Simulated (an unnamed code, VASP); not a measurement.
One calculation of NaF, two programs

File INCAR:

```
SYSTEM = NaF
  ALGO = Normal
  EDIFF = 1E-6
  ENCUT = 520
  GGA = PS
  ISIF = 2
  ISMEAR = 0
  LASPH = .True.
  LCHARG = .False.
  LREAL = .False.
  LWAVE = .False.
  NBANDS = 14
  NELM = 80
  PREC = Accurate
  SIGMA = 0.02
```

The input KPOINTS:

```
k-points
0
Gamma
  8 8 8
  0 0 0
```

File POSCAR:

```
NaF
1.0
    0.0000000000      2.3592646840      2.3592646840
    2.3592646840      0.0000000000      2.3592646840
    2.3592646840      2.3592646840      0.0000000000
Na F
1 1
Direct
    0.0000000000      0.0000000000      0.0000000000
    0.5000000000      0.5000000000      0.5000000000
```

Input for the unnamed code:

```yaml
crystal:
  lattice:
    - [0.0, 2.359264684, 2.359264684]
    - [2.359264684, 0.0, 2.359264684]
    - [2.359264684, 2.359264684, 0.0]
  atoms:
    - { symbol: Na, position: [0.0, 0.0, 0.0] }
    - { symbol: F, position: [0.5, 0.5, 0.5] }
basis:
  ecutwfc: 420
kpoints:
  mp_grid: { grid: [8, 8, 8] }
hamiltonian:
  xc: pbesol
scf:
  occupations: { method: gaussian, width: 0.02 }
output:
  forces: true
  stress: true
  eigenvalues: true
```

Alike in both runs: task single point; functional PBEsol; k mesh 8 × 8 × 8; occupations gaussian, width 0.02 eV; no spin polarisation.

```csv
,VASP,unnamed code
version,VASP 6.6.1,unnamed code
potentials or method,"VASP PAW PBE potentials, release 64 (Na_pv, F)","scalar-relativistic, plane waves, PAW"
plane-wave cutoff (eV),520,420
valence electrons in the cell,14,16
```

The unnamed code gave:

* gap on the k mesh at the Fermi level (eV): 5.91
* least direct gap on the mesh (eV): 5.91
* pressure (GPa): -2.4

**Question.** Estimate VASP's values.

**Answer.** gap on the k mesh at the Fermi level (eV): 5.89; least direct gap on the mesh (eV): 5.89; pressure (GPa): -2.6.

VASP's potentials were made for PBE, not for PBEsol. With one functional, cell and mesh, what is left measures potentials, basis and numerics. VASP's potentials hold 14 valence electrons a cell and the unnamed code's 16, so a difference there can come from the potentials and not from the codes.

How long it took:

- unnamed code: 1.7 s of wall time on 1 thread (processor not recorded), started by `dft run input.yaml --threads 1 --pin off --max-ram 1331MiB --backend cpu --events-out ev --progress --plain --runs-dir out`.

Each time is that of a single run on a host shared with other jobs, which can slow it. A time includes anything else that the run computed. The unnamed code was a development build. These times show the scale of the cost.
